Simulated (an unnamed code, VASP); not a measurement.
# One calculation of InAs, two programs

File POSCAR:

```
InAs
1.0
   -0.0328476838      3.0522886940      3.0522886940
    3.0522886940     -0.0328476838      3.0522886940
    3.0522886940      3.0522886940     -0.0328476838
In As
1 1
Direct
   -0.0009266744     -0.0009266744     -0.0009266744
    0.2509266744      0.2509266744      0.2509266744
```

INCAR.step1

```
PREC = Accurate
ENCUT = 520
ISMEAR = -1
SIGMA = 0.02
LREAL = False
LASPH = True
NELM = 150
MAGMOM = 0 0 0 0 0 0
LSORBIT = True
GGA_COMPAT = False
NBANDS = 30
GGA = PE
ALGO = Normal
EDIFF = 1E-4
LWAVE = True
LCHARG = False
```

The input INCAR.step2:

```
PREC = Accurate
ENCUT = 520
EDIFF = 1E-6
ISMEAR = -1
SIGMA = 0.02
LREAL = False
LASPH = True
NELM = 150
ALGO = Normal
ISIF = 2
LWAVE = False
LCHARG = False
MAGMOM = 0 0 0 0 0 0
LORBIT = 11
LSORBIT = True
GGA_COMPAT = False
LORBMOM = True
METAGGA = R2SCAN
LMIXTAU = True
NBANDS = 30
ISTART = 1
```

KPOINTS

```
Automatic mesh
0
Gamma
  8 8 8
```

Input for the unnamed code:

```yaml
crystal:
  lattice:
    - [-0.0328476838, 3.052288694, 3.052288694]
    - [3.052288694, -0.0328476838, 3.052288694]
    - [3.052288694, 3.052288694, -0.0328476838]
  atoms:
    - { symbol: In, position: [-0.0009266744, -0.0009266744, -0.0009266744] }
    - { symbol: As, position: [0.2509266744, 0.2509266744, 0.2509266744] }
kpoints:
  mp_grid: { grid: [8, 8, 8] }
  band_path:
    path:
      - [0.0, 0.0, 0.0]
      - [-0.5, -0.5, 0.0]
      - [-0.375, -0.375, 0.25]
      - [-0.375, 0.0, 0.375]
      - [0.0, 0.0, 0.5]
      - [-0.5, -0.25, 0.25]
      - [-0.014323, 0.0, 0.014323]
    npoints: 1
hamiltonian:
  xc: r2scan
scf:
  occupations: { method: fermi_dirac, width: 0.02 }
  n_extra_bands: 8
magnetization:
  noncollinear: true
  spin_orbit: true
output:
  forces: true
  stress: true
  eigenvalues: true
```

Change from the starting cell: epitaxial_111 strain +1.0%.

Alike in both runs: task single point; functional r2SCAN; k mesh 8 × 8 × 8; occupations fermi-dirac, width 0.02 eV; non-collinear spin, spin-orbit coupling.

|  | VASP | unnamed code |
| --- | --- | --- |
| version | VASP 6.6.1 | unnamed code |
| potentials or method | VASP PAW PBE potentials, release 64 (In_d, As) | plane waves, PAW |
| plane-wave cutoff (eV) | 520 | 500 |
| valence electrons in the cell | 18 | 28 |

```tsv
	VASP	unnamed code	unnamed code less VASP
pressure (GPa)	-0.8	-0.8	-0.01
traceless stress, the component that is largest in VASP (GPa)	0.38	0.38	-0.002
rms of the force components (eV/Å)	0.004	0.004	-0.0002
```

VASP's potentials were made for PBE, not for r2SCAN. Atom by atom the forces differ by 0.000 eV/Å (rms over components). The functional is the same, so the differences come from potentials, cutoffs and numerics. VASP's potentials hold 18 valence electrons a cell and the unnamed code's 28, so a difference there can come from the potentials and not from the codes.

Time and hardware:

|  | unnamed code | VASP |
| --- | --- | --- |
| wall time | 7.3 s | not given |
| run on | 2 threads | 1 core |
| processor | AMD EPYC 7R13 (Zen 3) | Intel Xeon 6975P-C (Granite Rapids) |
| GPUs | 1 NVIDIA H100 GPU | none |
| launch command | not recorded | `mpirun -np 1 vasp_ncl > vasp.out` |

Each time is that of a single run on a host shared with other jobs, which can slow it. A run may also have computed things that aren't shown. The unnamed code was a development build. These times show the scale of the cost.
